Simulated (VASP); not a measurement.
Set up this calculation in VASP 6.6.1, as the native input.

- Task: single point
- Functional: r2SCAN
- Potentials or basis: VASP PAW PBE potentials, release 64 (Tl_d)
- Cutoff: 520 eV
- k mesh: 12 × 12 × 12
- Occupations: fermi-dirac, width 0.1 eV
- Spin: no spin polarisation
- Dipole correction: no
- Further INCAR settings: ALGO = Normal; EDIFF = 1e-06; NBANDS = 12

Crystal: Tl.

```
CELL_PARAMETERS angstrom
0.00000 2.45625 2.45625
2.45625 0.00000 2.45625
2.45625 2.45625 0.00000
ATOMIC_POSITIONS crystal
Tl 0.00000 0.00000 0.00000
```

This isn't the form of Tl at room conditions, which is hcp.

These files were run (other wordings do the same):

POSCAR

```
Tl
1.0
    0.0000000000      2.4562482174      2.4562482174
    2.4562482174      0.0000000000      2.4562482174
    2.4562482174      2.4562482174      0.0000000000
Tl
1
Direct
    0.0000000000      0.0000000000      0.0000000000
```

INCAR.step1

```
PREC = Accurate
ENCUT = 520
ISMEAR = -1
SIGMA = 0.1
LREAL = False
LASPH = True
NELM = 80
NBANDS = 12
GGA = PE
ALGO = Normal
EDIFF = 1E-4
LWAVE = True
LCHARG = False
```

INCAR.step2

```
PREC = Accurate
ENCUT = 520
EDIFF = 1E-6
ISMEAR = -1
SIGMA = 0.1
LREAL = False
LASPH = True
NELM = 80
ALGO = Normal
ISIF = 2
LWAVE = False
LCHARG = False
METAGGA = R2SCAN
LMIXTAU = True
NBANDS = 12
ISTART = 1
```

KPOINTS

```
Automatic mesh
0
Gamma
  12 12 12
```

Potentials or basis: VASP PAW PBE potentials, release 64 (Tl_d).

Run with:

```bash
$ cat potpaw_PBE.64/Tl_d/POTCAR > POTCAR
$ cp INCAR.step1 INCAR
$ mpirun -np 1 vasp_std > vasp.out
$ cp INCAR.step2 INCAR
$ mpirun -np 1 vasp_std > vasp.out
```

It gave:

The pressure is 0.3 GPa. The band gap on the k mesh is zero (an odd number of electrons rules out a gap without spin polarisation).

Caveat: the PAW data sets were made with another functional, which shifts forces and pressure a little; spin-orbit coupling is left out, which moves the levels of the heavy elements.

Run time: 2.4 min on 1 thread of AMD EPYC 9755 128-Core Processor, with other jobs on the host, peak memory 0.14 GiB.
